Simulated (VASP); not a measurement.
# Be2Al in VASP: single point with PBE

Aim: the single point of Be2Al with PBE.

Program: VASP 6.6.1. These are calculated values, not measurements. Logs are shortened: lines on timing, memory, paths and dates and some standing lists are left out, and cuts for length are marked.

### Step 1. The cell of the first run

The cell holds a sheet with vacuum, 3 atoms: a = 3.524 Å, b = 3.524 Å, c = 15.000 Å, α = 90.00°, β = 90.00°, γ = 120.00°.

### Step 2. Single point, PBE

Contents of INCAR:

```
SYSTEM = Be2Al
ALGO = Normal
DIPOL = 0.5 0.5 0.493
EDIFF = 1E-6
ENCUT = 520
GGA = PE
IDIPOL = 3
ISIF = 2
ISMEAR = 0
LASPH = .True.
LCHARG = .True.
LDIPOL = .True.
LELF = .True.
LREAL = .False.
LVACPOTAV = .True.
LVHAR = .True.
LWAVE = .False.
NBANDS = 10
NELM = 60
PREC = Accurate
SIGMA = 0.1
```

Contents of KPOINTS:

```
k-points
0
Gamma
  6 6 1
  0 0 0
```

Contents of POSCAR:

```
Be2Al
1.0
    3.5242372600      0.0000000000      0.0000000000
   -1.7621186300      3.0520789900      0.0000000000
    0.0000000000      0.0000000000     15.0000000000
Be Al
2 1
Direct
    0.3333333300      0.6666666700      0.4777650600
    0.6666666700      0.3333333300      0.4777650600
    0.0000000000      0.0000000000      0.5222349400
```

Potentials or basis: VASP PAW PBE potentials, release 64 (Be, Al).

Launch:

```console
$ cat potpaw_PBE.64/Be/POTCAR potpaw_PBE.64/Al/POTCAR > POTCAR
$ mpirun -np 1 vasp_std > vasp.out
```

OUTCAR:

```text
SYSTEM = Be2Al
   EDIFF = 1E-6
   ENCUT = 520
   GGA = PE
   ISIF = 2
   ISMEAR = 0
   LASPH = .True.
   LREAL = .False.
   NELM = 60
   PREC = Accurate

 ion  position               nearest neighbor table
   1  0.333  0.667  0.478-   2 2.03   2 2.03   2 2.03   3 2.14   3 2.14   3 2.14
   2  0.667  0.333  0.478-   1 2.03   1 2.03   1 2.03   3 2.14   3 2.14   3 2.14
   3  0.000  0.000  0.522-   1 2.14   2 2.14   1 2.14   2 2.14   2 2.14   1 2.14

  LATTYP: Found a hexagonal cell.
 ALAT       =     3.5242372600
 C/A-ratio  =     4.2562401148

  Lattice vectors:

 A1 = (   3.5242372600,   0.0000000000,   0.0000000000)
 A2 = (  -1.7621186300,   3.0520789900,   0.0000000000)
 A3 = (   0.0000000000,   0.0000000000,  15.0000000000)

Analysis of symmetry for initial positions (statically):
=====================================================================
 Subroutine PRICEL returns:
 Original cell was already a primitive cell.

 Routine SETGRP: Setting up the symmetry group for a
 hexagonal supercell.

 Subroutine GETGRP returns: Found 12 space group operations
 (whereof 12 operations were pure point group operations)
 out of a pool of 24 trial point group operations.

The static configuration has the point symmetry C_6v.

Analysis of symmetry for dynamics (positions and initial velocities):
=====================================================================
 Subroutine PRICEL returns:
 Original cell was already a primitive cell.

 Routine SETGRP: Setting up the symmetry group for a
 hexagonal supercell.

 Subroutine GETGRP returns: Found 12 space group operations
 (whereof 12 operations were pure point group operations)
 out of a pool of 24 trial point group operations.

The dynamic configuration has the point symmetry C_6v.

 Subroutine INISYM returns: Found 12 space group operations
 (whereof 12 operations are pure point group operations),
 and found     1 'primitive' translations

----------------------------------------------------------------------------------------

                                     Primitive cell

  volume of cell :     161.3438

  direct lattice vectors                    reciprocal lattice vectors
     3.524237260  0.000000000  0.000000000     0.283749341  0.163822759  0.000000000
    -1.762118630  3.052078990  0.000000000     0.000000000  0.327645517  0.000000000
     0.000000000  0.000000000 15.000000000     0.000000000  0.000000000  0.066666667

  length of vectors
     3.524237260  3.524237255 15.000000000     0.327645517  0.327645517  0.066666667

  position of ions in fractional coordinates (direct lattice)
     0.333333330  0.666666670  0.477765060
     0.666666670  0.333333330  0.477765060
     0.000000000  0.000000000  0.522234940

  ion indices of the primitive-cell ions
   primitive index   ion index
                 1           1
                 2           2
                 3           3

----------------------------------------------------------------------------------------

 KPOINTS: k-points

Automatic generation of k-mesh.
 Grid dimensions read from file:
 generate k-points for:    6    6    1

 Generating k-lattice:

  Cartesian coordinates                     Fractional coordinates (reciprocal lattice)
     0.047291557  0.027303793  0.000000000     0.166666667  0.000000000  0.000000000
     0.000000000  0.054607586  0.000000000     0.000000000  0.166666667  0.000000000
     0.000000000  0.000000000  0.066666667     0.000000000  0.000000000  1.000000000

  Length of vectors
     0.054607586  0.054607586  0.066666667

  Shift w.r.t. Gamma in fractional coordinates (k-lattice)
     0.000000000  0.000000000  0.000000000

 Subroutine IBZKPT returns following result:
 ===========================================

 Found      7 irreducible k-points:

 Following reciprocal coordinates:
            Coordinates               Weight
  0.000000  0.000000  0.000000      1.000000
  0.166667 -0.000000  0.000000      6.000000
  0.333333  0.000000  0.000000      6.000000
  0.500000 -0.000000  0.000000      3.000000
  0.166667  0.166667  0.000000      6.000000
  0.333333  0.166667  0.000000     12.000000
  0.333333  0.333333  0.000000      2.000000
   k-points           NKPTS =      7   k-points in BZ     NKDIM =      7   number of bands    NBANDS=     10
   number of dos      NEDOS =    301   number of ions     NIONS =      3
   total plane-waves  NPLWV =  87808
   dimension x,y,z NGX =    28 NGY =   28 NGZ =  112
   dimension x,y,z NGXF=    56 NGYF=   56 NGZF=  224
   ions per type =               2   1
   NGX,Y,Z   is equivalent  to a cutoff of  13.21, 13.21, 12.41 a.u.
   NGXF,Y,Z  is equivalent  to a cutoff of  26.42, 26.42, 24.83 a.u.
 SYSTEM =  Be2Al
   PREC   = accura    normal or accurate (medium, high low for compatibility)
   ISTART =      0    job   : 0-new  1-cont  2-samecut
   ICHARG =      2    charge: 1-file 2-atom 10-const
   ISPIN  =      1    spin polarized calculation?
   LNONCOLLINEAR =      F non collinear calculations
   LSORBIT =      F    spin-orbit coupling
   LASPH  =      T    aspherical Exc in radial PAW
   ENCUT  =  520.0 eV  38.22 Ry    6.18 a.u.   6.55  6.55 27.89*2*pi/ulx,y,z
   NELM   =     60;   NELMIN=  2; NELMDL= -5     # of ELM steps
   EDIFF  = 0.1E-05   stopping-criterion for ELM
   LREAL  =      F    real-space projection
   EDIFFG = 0.1E-04   stopping-criterion for IOM
   NSW    =      0    number of steps for IOM
   IBRION =     -1    ionic relax: 0-MD 1-quasi-New 2-CG
   NFREE  =      0    steps in history (QN), initial steepest desc. (CG)
   ISIF   =      2    stress and relaxation
   ISYM   =      2    0-nonsym 1-usesym 2-fastsym
   POTIM  = 0.5000    time-step for ionic-motion
   TEBEG  =    0.0;   TEEND  =   0.0 temperature during run
   PSTRESS=    0.0 pullay stress
   NELECT =       7.0000    total number of electrons
   NUPDOWN=      -1.0000    fix difference up-down
   EMIN   =  10.00;   EMAX   =-10.00  energy-range for DOS
   EFERMI =   0.00;   METHOD = LEGACY
   ISMEAR =     0;   SIGMA  =   0.10  broadening in eV -4-tet -1-fermi 0-gaus
   EFERMI_NEDOS =   21; number of points for ismear=-14 and -15
   IALGO  =     38    algorithm
   IMIX   =      4    mixing-type and parameters
     AMIX     =   0.40;   BMIX     =  1.00
     AMIX_MAG =   1.60;   BMIX_MAG =  1.00
  volume/ion in A,a.u.               =      53.78       362.93
  Fermi-wavevector in a.u.,A,eV,Ry     =   0.575250  1.087065  4.502342  0.330913
  Thomas-Fermi vector in A             =   1.617269
   LORBIT       =      0    0 simple, 1 ext, 2 COOP (PROOUT), +10 PAW based schemes
   GGA     = PE    functional components
   LHFCALC =     F    Hartree Fock is set to
   AEXX    =    0.0000 exact exchange contribution
   IVDW    =     0    specifies the selected vdW correction
   LEPSILON=     F    determine dielectric tensor
   LRPA    =     F    only Hartree local field effects (RPA)
 non-spin polarized calculation
 Gauss-broadening in eV      SIGMA  =   0.10
  energy-cutoff  :      520.00
  volume of cell :      161.34
 maximum number of plane-waves:      4411
 NGX is ok and might be reduce to    28
   NGX = 13   NGY = 13   NGZ = 55

 number of electron       7.0000000 magnetization

 dipolmoment           0.000000      0.000000     -0.053777 electrons x Angstroem

 Free energy of the ion-electron system (eV)
  ---------------------------------------------------
  ext. energy  EPLUGINS =         0.00000000
  ---------------------------------------------------
  free energy    TOTEN  =        -8.29001590 eV

  energy without entropy =       -8.26915108  energy(sigma->0) =       -8.27958349

 E-fermi :  -2.1691     XC(G=0):  -3.0953

 val. band max:       -2.1798213745   @ k =   0.3333   0.1667   0.0000
 cond. band min:      -2.0499429498   @ k =   0.1667  -0.0000   0.0000
 fundamental gap:      0.1298784247
 Fermi energy:        -2.1690864519

 k-point     1 :       0.0000    0.0000    0.0000
  band No.  band energies     occupation
      1     -10.8786      2.00000
      2      -5.0483      2.00000
      3      -0.7675      0.00000
      4      -0.7675      0.00000
      5      -0.0917      0.00000
      6       1.0965      0.00000
      7       1.0965      0.00000
      8       2.0312      0.00000
      9       2.4227      0.00000
     10       4.4160      0.00000

 k-point     2 :       0.1667   -0.0000    0.0000
  band No.  band energies     occupation
      1     -10.5275      2.00000
      2      -4.6453      2.00000
      3      -2.7158      2.00000
      4      -2.0499      0.09200
      5       0.2857      0.00000
      6       1.8442      0.00000
      7       2.4549      0.00000
      8       2.8953      0.00000
      9       3.1560      0.00000
     10       4.6631      0.00000

 k-point     3 :       0.3333    0.0000    0.0000
  band No.  band energies     occupation
      1      -9.4965      2.00000
      2      -5.3940      2.00000
      3      -3.3928      2.00000
      4      -3.2009      2.00000
      5       0.8614      0.00000
      6       1.8946      0.00000
      7       2.3339      0.00000
      8       3.7808      0.00000
      9       4.2559      0.00000
     10       5.7222      0.00000

 k-point     4 :       0.5000   -0.0000    0.0000
  band No.  band energies     occupation
      1      -8.1879      2.00000
      2      -7.2749      2.00000
      3      -3.5954      2.00000
      4      -1.4038      0.00000
      5      -1.3854      0.00000
      6       1.7550      0.00000
      7       3.5933      0.00000
      8       4.0993      0.00000
      9       5.7504      0.00000
     10       6.0649      0.00000

 k-point     5 :       0.1667    0.1667    0.0000
  band No.  band energies     occupation
      1      -9.8348      2.00000
      2      -4.1339      2.00000
      3      -3.9387      2.00000
      4      -3.6872      2.00000
      5       0.9320      0.00000
      6       2.9403      0.00000
      7       3.2935      0.00000
      8       3.3299      0.00000
      9       3.8496      0.00000
     10       4.4263      0.00000

 k-point     6 :       0.3333    0.1667    0.0000
  band No.  band energies     occupation
      1      -8.5156      2.00000
      2      -6.3468      2.00000
      3      -4.6680      2.00000
      4      -2.1798      1.12067
      5       0.1241      0.00000
      6       1.9433      0.00000
      7       3.5131      0.00000
      8       4.1476      0.00000
      9       5.1484      0.00000
     10       5.5833      0.00000

 k-point     7 :       0.3333    0.3333    0.0000
  band No.  band energies     occupation
      1      -7.4139      2.00000
      2      -6.4297      2.00000
      3      -6.4297      2.00000
      4      -0.2799      0.00000
      5      -0.2013      0.00000
      6      -0.2013      0.00000
      7       5.1782      0.00000
      8       5.2068      0.00000
      9       5.2068      0.00000
     10       6.8900      0.00000

------------------------ aborting loop because EDIFF is reached ----------------------------------------

  FORCE on cell =-STRESS in cart. coord.  units (eV):
  Direction    XX          YY          ZZ          XY          YZ          ZX
  --------------------------------------------------------------------------------------
  -------------------------------------------------------------------------------------
  Total        8.1045512      8.1045512      0.8302017     -0.0000000      0.0000000      0.0000000
  in kB       80.4798925     80.4798922      8.2440770     -0.0000000      0.0000000      0.0000000
  external PRESSURE =      56.4012872 kB  Pullay stress =       0.0000000 kB

 VOLUME and BASIS-vectors are now :
 -----------------------------------------------------------------------------
  energy-cutoff  :      520.00
  volume of cell :      161.34
      direct lattice vectors                 reciprocal lattice vectors
     3.524237260  0.000000000  0.000000000     0.283749341  0.163822759  0.000000000
    -1.762118630  3.052078990  0.000000000     0.000000000  0.327645517  0.000000000
     0.000000000  0.000000000 15.000000000     0.000000000  0.000000000  0.066666667

 POSITION                                       TOTAL-FORCE (eV/Angst)
 -----------------------------------------------------------------------------------
     -0.00000      2.03472      7.16648         0.000000     -0.000000     -0.622647
      1.76212      1.01736      7.16648        -0.000000      0.000000     -0.622647
      0.00000      0.00000      7.83352         0.000000     -0.000000      1.245294
 -----------------------------------------------------------------------------------
    total drift:                                0.000000      0.000000      0.000041

  FREE ENERGIE OF THE ION-ELECTRON SYSTEM (eV)
  ---------------------------------------------------
  free  energy   TOTEN  =        -8.2900158966 eV

  energy  without entropy=       -8.2691510819  energy(sigma->0) =       -8.27958349

 vacuum level on the upper side and lower side of the slab         1.766         2.671
```

Wall time 23 s (1 thread of Intel Xeon Platinum 8488C (Sapphire Rapids), shared host); peak memory 0.27 GiB.

What came out:

| Item | Value |
| --- | --- |
| Free energy | -8.2900 eV |
| Largest force | 1.245 eV/Å |

Forces on the atoms (eV/Å):
```
Be   0.000  0.000 -0.623
Be   0.000  0.000 -0.623
Al   0.000  0.000  1.245
```

Levels at points of the mesh, in eV from the Fermi level:
```tsv
k point	band 1	band 2	band 3	band 4	band 5	band 6
(0.00, 0.00, 0.00)	-8.71	-2.88	1.40	1.40	2.08	3.27
(0.50, 0.00, 0.00)	-6.02	-5.11	-1.43	0.77	0.78	3.92
```
